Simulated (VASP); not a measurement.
# C16SeO31 (a cell with a defect) in VASP: single point with PBE

Aim: the single point of C16SeO31 (a cell with a defect) with PBE.

All numbers are computed with VASP 6.6.1; they aren't measurements. Logs are shortened: lines on timing, memory, paths and dates and some standing lists are left out, and cuts for length are marked.

## 1. The cell of the first run

The cell holds a defect, 48 atoms: a = 9.521 Å, b = 9.521 Å, c = 9.521 Å, α = 109.47°, β = 109.47°, γ = 109.47°.

## 2. Single point, PBE

Input file INCAR:

```
ALGO     = Normal         # electronic algorithm
EDIFF    = 1E-6           # SCF threshold, eV
ENCUT    = 520            # plane-wave cutoff, eV
GGA      = PE             # functional
ISIF     = 2              # what is computed and relaxed
ISMEAR   = -1             # smearing method
LASPH    = T              # aspherical terms in the spheres
LCHARG   = F              # write CHGCAR
LREAL    = Auto         
LWAVE    = F              # write WAVECAR
NBANDS   = 158            # bands
NELM     = 100            # most SCF steps
PREC     = Accurate       # precision mode
SIGMA    = 0.01           # smearing width, eV
```

Input file KPOINTS:

```
k-points
0
Gamma
  3 3 3
```

Input file POSCAR:

```
C16SeO31
1.0
   -5.4970732800      5.4970732800      5.4970732800
    5.4970732800     -5.4970732800      5.4970732800
    5.4970732800      5.4970732800     -5.4970732800
C Se O
16 1 31
Direct
   -0.0393099285     -0.0393099285     -0.0393099285
    0.4965580018      0.4992371269      0.0045084369
    0.4992371269      0.0045084369      0.4965580018
    0.0045084369      0.4965580018      0.4992371269
    0.2596314411      0.5276043683      0.2608460431
    0.7455462854     -0.0028428756      0.2426262409
    0.7491248863      0.4921569259      0.7482783645
    0.2568824139     -0.0065315600      0.7475229438
    0.2608460431      0.2596314411      0.5276043683
    0.7482783645      0.7491248863      0.4921569259
    0.7475229438      0.2568824139     -0.0065315600
    0.2426262409      0.7455462854     -0.0028428756
    0.5276043683      0.2608460431      0.2596314411
   -0.0065315600      0.7475229438      0.2568824139
   -0.0028428756      0.2426262409      0.7455462854
    0.4921569259      0.7482783645      0.7491248863
    0.1388393639      0.1388393639      0.1388393639
    0.6204410418      0.6251835714      0.1217349546
    0.6251835714      0.1217349546      0.6204410418
    0.1217349546      0.6204410418      0.6251835714
    0.7523347125      0.4838323453      0.6243306601
    0.2508070994     -0.0023476241      0.6244397984
    0.2578982683      0.5240207816      0.1365964861
    0.7372217116     -0.0067018792      0.1161525521
    0.6243306601      0.7523347125      0.4838323453
    0.1365964861      0.2578982683      0.5240207816
    0.1161525521      0.7372217116     -0.0067018792
    0.6244397984      0.2508070994     -0.0023476241
    0.4838323453      0.6243306601      0.7523347125
   -0.0067018792      0.1161525521      0.7372217116
   -0.0023476241      0.6244397984      0.2508070994
    0.5240207816      0.1365964861      0.2578982683
    0.8382366294      0.8382366294      0.8382366294
    0.3726019907      0.3730372141      0.8874993074
    0.3730372141      0.8874993074      0.3726019907
    0.8874993074      0.3726019907      0.3730372141
    0.2619142895      0.5293358743      0.3849768386
    0.7541160673      0.0015402079      0.3693843786
    0.7454144193      0.5007318315      0.8720992529
    0.2628779813     -0.0107106383      0.8703213969
    0.3849768386      0.2619142895      0.5293358743
    0.8720992529      0.7454144193      0.5007318315
    0.8703213969      0.2628779813     -0.0107106383
    0.3693843786      0.7541160673      0.0015402079
    0.5293358743      0.3849768386      0.2619142895
   -0.0107106383      0.8703213969      0.2628779813
    0.0015402079      0.3693843786      0.7541160673
    0.5007318315      0.8720992529      0.7454144193
```

Potentials or basis: VASP PAW PBE potentials, release 64 (C, Se, O).

Run with:

```
> cat potpaw_PBE.64/C/POTCAR potpaw_PBE.64/Se/POTCAR potpaw_PBE.64/O/POTCAR > POTCAR
> mpirun -np 1 vasp_std > vasp.out
```

OUTCAR:

```text
EDIFF = 1E-6
   ENCUT = 520
   GGA = PE
   ISIF = 2
   ISMEAR = -1
   LASPH = T
   LREAL = Auto
   NELM = 100
   PREC = Accurate

 ion  position               nearest neighbor table
   1  0.961  0.961  0.961-  33 1.17  17 1.70
   2  0.497  0.499  0.005-  18 1.17  34 1.17
   3  0.499  0.005  0.497-  19 1.17  35 1.17
   4  0.005  0.497  0.499-  20 1.17  36 1.17
   5  0.260  0.528  0.261-  23 1.17  37 1.17
   6  0.746  0.997  0.243-  24 1.17  38 1.17
[... 8 lines left out ...]
  15  0.997  0.243  0.746-  30 1.17  47 1.17
  16  0.492  0.748  0.749-  29 1.17  48 1.17
  17  0.139  0.139  0.139-   1 1.70
  18  0.620  0.625  0.122-   2 1.17
  19  0.625  0.122  0.620-   3 1.17
  20  0.122  0.620  0.625-   4 1.17
  21  0.752  0.484  0.624-   7 1.17
  22  0.251  0.998  0.624-   8 1.17
[... 24 lines left out ...]
  47  0.002  0.369  0.754-  15 1.17
  48  0.501  0.872  0.745-  16 1.17

  LATTYP: Found a body centered cubic cell.
 ALAT       =    10.9941465600

  Lattice vectors:

 A1 = (  -5.4970732800,   5.4970732800,   5.4970732800)
 A2 = (   5.4970732800,  -5.4970732800,   5.4970732800)
 A3 = (   5.4970732800,   5.4970732800,  -5.4970732800)

Analysis of symmetry for initial positions (statically):
=====================================================================
 Subroutine PRICEL returns:
 Original cell was already a primitive cell.

 Routine SETGRP: Setting up the symmetry group for a
 body centered cubic supercell.

 Subroutine GETGRP returns: Found  3 space group operations
 (whereof  3 operations were pure point group operations)
 out of a pool of 48 trial point group operations.

The static configuration has the point symmetry C_3 .

Analysis of symmetry for dynamics (positions and initial velocities):
=====================================================================
 Subroutine PRICEL returns:
 Original cell was already a primitive cell.

 Routine SETGRP: Setting up the symmetry group for a
 body centered cubic supercell.

 Subroutine GETGRP returns: Found  3 space group operations
 (whereof  3 operations were pure point group operations)
 out of a pool of 48 trial point group operations.

The dynamic configuration has the point symmetry C_3 .

 Subroutine INISYM returns: Found  3 space group operations
 (whereof  3 operations are pure point group operations),
 and found     1 'primitive' translations

----------------------------------------------------------------------------------------

                                     Primitive cell

  volume of cell :     664.4382

  direct lattice vectors                    reciprocal lattice vectors
    -5.497073280  5.497073280  5.497073280     0.000000000  0.090957492  0.090957492
     5.497073280 -5.497073280  5.497073280     0.090957492  0.000000000  0.090957492
     5.497073280  5.497073280 -5.497073280     0.090957492  0.090957492  0.000000000

  length of vectors
     9.521210214  9.521210214  9.521210214     0.128633319  0.128633319  0.128633319

  position of ions in fractional coordinates (direct lattice)
     0.960690071  0.960690071  0.960690071
     0.496558002  0.499237127  0.004508437
     0.499237127  0.004508437  0.496558002
     0.004508437  0.496558002  0.499237127
     0.259631441  0.527604368  0.260846043
     0.745546285  0.997157124  0.242626241
[... 40 lines left out ...]
     0.001540208  0.369384379  0.754116067
     0.500731831  0.872099253  0.745414419

  ion indices of the primitive-cell ions
   primitive index   ion index
                 1           1
                 2           2
                 3           3
                 4           4
                 5           5
                 6           6
[... 40 lines left out ...]
                47          47
                48          48

----------------------------------------------------------------------------------------

 KPOINTS: k-points

Automatic generation of k-mesh.
 Grid dimensions read from file:
 generate k-points for:    3    3    3

 Generating k-lattice:

  Cartesian coordinates                     Fractional coordinates (reciprocal lattice)
     0.000000000  0.030319164  0.030319164     0.333333333  0.000000000  0.000000000
     0.030319164  0.000000000  0.030319164     0.000000000  0.333333333  0.000000000
     0.030319164  0.030319164  0.000000000     0.000000000  0.000000000  0.333333333

  Length of vectors
     0.042877773  0.042877773  0.042877773

  Shift w.r.t. Gamma in fractional coordinates (k-lattice)
     0.000000000  0.000000000  0.000000000

 Subroutine IBZKPT returns following result:
 ===========================================

 Found      6 irreducible k-points:

 Following reciprocal coordinates:
            Coordinates               Weight
  0.000000  0.000000  0.000000      1.000000
  0.333333  0.000000  0.000000      6.000000
  0.333333  0.000000 -0.333333      6.000000
  0.333333  0.333333  0.000000      6.000000
 -0.333333 -0.333333 -0.333333      2.000000
 -0.333333  0.333333  0.333333      6.000000
   k-points           NKPTS =      6   k-points in BZ     NKDIM =      6   number of bands    NBANDS=    158
   number of dos      NEDOS =    301   number of ions     NIONS =     48
   total plane-waves  NPLWV = 373248
   dimension x,y,z NGX =    72 NGY =   72 NGZ =   72
   dimension x,y,z NGXF=   144 NGYF=  144 NGZF=  144
   ions per type =              16   1  31
   NGX,Y,Z   is equivalent  to a cutoff of  12.57, 12.57, 12.57 a.u.
   NGXF,Y,Z  is equivalent  to a cutoff of  25.14, 25.14, 25.14 a.u.
 SYSTEM =  unknown system
   PREC   = accura    normal or accurate (medium, high low for compatibility)
   ISTART =      0    job   : 0-new  1-cont  2-samecut
   ICHARG =      2    charge: 1-file 2-atom 10-const
   ISPIN  =      1    spin polarized calculation?
   LNONCOLLINEAR =      F non collinear calculations
   LSORBIT =      F    spin-orbit coupling
   LASPH  =      T    aspherical Exc in radial PAW
   ENCUT  =  520.0 eV  38.22 Ry    6.18 a.u.  17.70 17.70 17.70*2*pi/ulx,y,z
   NELM   =    100;   NELMIN=  2; NELMDL= -5     # of ELM steps
   EDIFF  = 0.1E-05   stopping-criterion for ELM
   LREAL  =      T    real-space projection
   EDIFFG = 0.1E-04   stopping-criterion for IOM
   NSW    =      0    number of steps for IOM
   IBRION =     -1    ionic relax: 0-MD 1-quasi-New 2-CG
   NFREE  =      0    steps in history (QN), initial steepest desc. (CG)
   ISIF   =      2    stress and relaxation
   ISYM   =      2    0-nonsym 1-usesym 2-fastsym
   POTIM  = 0.5000    time-step for ionic-motion
   TEBEG  =    0.0;   TEEND  =   0.0 temperature during run
   PSTRESS=    0.0 pullay stress
   NELECT =     256.0000    total number of electrons
   NUPDOWN=      -1.0000    fix difference up-down
   EMIN   =  10.00;   EMAX   =-10.00  energy-range for DOS
   EFERMI =   0.00;   METHOD = LEGACY
   ISMEAR =    -1;   SIGMA  =   0.01  broadening in eV -4-tet -1-fermi 0-gaus
   EFERMI_NEDOS =   21; number of points for ismear=-14 and -15
   IALGO  =     38    algorithm
   IMIX   =      4    mixing-type and parameters
     AMIX     =   0.40;   BMIX     =  1.00
     AMIX_MAG =   1.60;   BMIX_MAG =  1.00
  volume/ion in A,a.u.               =      13.84        93.41
  Fermi-wavevector in a.u.,A,eV,Ry     =   1.191251  2.251138 19.307743  1.419079
  Thomas-Fermi vector in A             =   2.327317
   LORBIT       =      0    0 simple, 1 ext, 2 COOP (PROOUT), +10 PAW based schemes
   GGA     = PE    functional components
   LHFCALC =     F    Hartree Fock is set to
   AEXX    =    0.0000 exact exchange contribution
   IVDW    =     0    specifies the selected vdW correction
   LEPSILON=     F    determine dielectric tensor
   LRPA    =     F    only Hartree local field effects (RPA)
 non-spin polarized calculation
  energy-cutoff  :      520.00
  volume of cell :      664.44
 maximum number of plane-waves:     17912
   NGX = 35   NGY = 35   NGZ = 35

 number of electron     255.9999983 magnetization

 Free energy of the ion-electron system (eV)
  ---------------------------------------------------
  ext. energy  EPLUGINS =         0.00000000
  ---------------------------------------------------
  free energy    TOTEN  =      -362.87595245 eV

  energy without entropy =     -362.87595245  energy(sigma->0) =     -362.87595245

 E-fermi :  -0.8449     XC(G=0):  -8.2816

 val. band max:       -1.1295257693   @ k =   0.0000   0.0000   0.0000
 cond. band min:       3.4765373950   @ k =   0.3333   0.0000  -0.3333
 fundamental gap:      4.6060631643
 Fermi energy:        -0.8449488428

 k-point     1 :       0.0000    0.0000    0.0000
  band No.  band energies     occupation
      1     -23.7927      2.00000
      2     -23.6991      2.00000
      3     -23.6991      2.00000
      4     -23.6116      2.00000
      5     -23.5897      2.00000
      6     -23.5897      2.00000
[... 132 lines left out ...]
    139       4.8363      0.00000
    140       4.8363      0.00000

 k-point     2 :       0.3333    0.0000    0.0000
  band No.  band energies     occupation
      1     -23.7735      2.00000
      2     -23.7144      2.00000
      3     -23.7006      2.00000
      4     -23.6177      2.00000
      5     -23.5979      2.00000
      6     -23.5935      2.00000
[... 132 lines left out ...]
    139       4.8813      0.00000
    140       4.9103      0.00000

 k-point     3 :       0.3333    0.0000   -0.3333
  band No.  band energies     occupation
      1     -23.7689      2.00000
      2     -23.7198      2.00000
      3     -23.7050      2.00000
      4     -23.6146      2.00000
      5     -23.6012      2.00000
      6     -23.5834      2.00000
[... 132 lines left out ...]
    139       4.8974      0.00000
    140       4.9268      0.00000

 k-point     4 :       0.3333    0.3333    0.0000
  band No.  band energies     occupation
      1     -23.7546      2.00000
      2     -23.7271      2.00000
      3     -23.7080      2.00000
      4     -23.6185      2.00000
      5     -23.6049      2.00000
      6     -23.5929      2.00000
[... 132 lines left out ...]
    139       4.8628      0.00000
    140       4.9096      0.00000

 k-point     5 :      -0.3333   -0.3333   -0.3333
  band No.  band energies     occupation
      1     -23.7427      2.00000
      2     -23.7278      2.00000
      3     -23.7255      2.00000
      4     -23.6098      2.00000
      5     -23.6031      2.00000
      6     -23.5974      2.00000
[... 132 lines left out ...]
    139       4.9054      0.00000
    140       4.9378      0.00000

 k-point     6 :      -0.3333    0.3333    0.3333
  band No.  band energies     occupation
      1     -23.7536      2.00000
      2     -23.7169      2.00000
      3     -23.7138      2.00000
      4     -23.6181      2.00000
      5     -23.6077      2.00000
      6     -23.5899      2.00000
[... 132 lines left out ...]
    139       4.9073      0.00000
    140       4.9311      0.00000
 [bands above 140 left out]

------------------------ aborting loop because EDIFF is reached ----------------------------------------

  FORCE on cell =-STRESS in cart. coord.  units (eV):
  Direction    XX          YY          ZZ          XY          YZ          ZX
  --------------------------------------------------------------------------------------
  -------------------------------------------------------------------------------------
  Total       18.8338155     18.8338155     18.8338155      0.2201391      0.2201391      0.2201391
  in kB       45.4144777     45.4144777     45.4144777      0.5308273      0.5308273      0.5308273
  external PRESSURE =      45.4144777 kB  Pullay stress =       0.0000000 kB

 VOLUME and BASIS-vectors are now :
 -----------------------------------------------------------------------------
  energy-cutoff  :      520.00
  volume of cell :      664.44
      direct lattice vectors                 reciprocal lattice vectors
    -5.497073280  5.497073280  5.497073280     0.000000000  0.090957492  0.090957492
     5.497073280 -5.497073280  5.497073280     0.090957492  0.000000000  0.090957492
     5.497073280  5.497073280 -5.497073280     0.090957492  0.090957492  0.000000000

 POSITION                                       TOTAL-FORCE (eV/Angst)
 -----------------------------------------------------------------------------------
      5.28098      5.28098      5.28098         0.361056      0.361056      0.361056
      0.03951      0.01006      5.44918        -0.005124     -0.004292     -0.002473
      0.01006      5.44918      0.03951        -0.004292     -0.002473     -0.005124
      5.44918      0.03951      0.01006        -0.002473     -0.005124     -0.004292
      2.90696     -0.03918      2.89360         0.020591      0.000414     -0.003842
      2.71686     -0.04939      8.24603         0.003780     -0.000192     -0.003102
[... 40 lines left out ...]
      6.16750      2.12336     -2.10643         0.391963     -0.338005      0.365566
      6.13903      2.05616      3.44896         0.327778     -0.354953      0.402801
 -----------------------------------------------------------------------------------
    total drift:                               -0.005019     -0.005018     -0.005018

  FREE ENERGIE OF THE ION-ELECTRON SYSTEM (eV)
  ---------------------------------------------------
  free  energy   TOTEN  =      -362.8759524487 eV

  energy  without entropy=     -362.8759524487  energy(sigma->0) =     -362.87595245
```

Run time: 22 min. Hardware: 1 thread of Intel Xeon 8481C, shared host; peak memory 0.96 GiB.

What came out:

```
Free energy            : -362.8760 eV
Pressure               : 4.5 GPa
Largest force          : 0.711 eV/Å
Band gap on the k mesh : 4.61 eV
```

Forces on the atoms (eV/Å):
```
C    0.361  0.361  0.361
C   -0.005 -0.004 -0.002
C   -0.004 -0.002 -0.005
C   -0.002 -0.005 -0.004
C    0.021  0.000 -0.004
C    0.004  0.000 -0.003
C    0.001  0.006 -0.002
C   -0.010 -0.009  0.011
C   -0.004  0.021  0.000
C   -0.002  0.001  0.006
C    0.011 -0.010 -0.009
C   -0.003  0.004  0.000
C    0.000 -0.004  0.021
C   -0.009  0.011 -0.010
C    0.000 -0.003  0.004
C    0.006 -0.002  0.001
Se   0.049  0.049  0.049
O    0.361  0.344  0.400
O    0.344  0.400  0.361
O    0.400  0.361  0.344
O   -0.409 -0.333  0.355
O   -0.333 -0.391  0.358
O   -0.382 -0.371  0.359
O   -0.367 -0.394  0.339
O    0.355 -0.409 -0.333
O    0.359 -0.382 -0.371
O    0.339 -0.367 -0.394
O    0.358 -0.333 -0.391
O   -0.333  0.355 -0.409
O   -0.394  0.339 -0.367
O   -0.391  0.358 -0.333
O   -0.371  0.359 -0.382
O   -0.411 -0.411 -0.411
O   -0.356 -0.343 -0.397
O   -0.343 -0.397 -0.356
O   -0.397 -0.356 -0.343
O    0.367  0.369 -0.354
O    0.366  0.392 -0.338
O    0.403  0.328 -0.355
O    0.343  0.407 -0.371
O   -0.354  0.367  0.369
O   -0.355  0.403  0.328
O   -0.371  0.343  0.407
O   -0.338  0.366  0.392
O    0.369 -0.354  0.367
O    0.407 -0.371  0.343
O    0.392 -0.338  0.366
O    0.328 -0.355  0.403
```
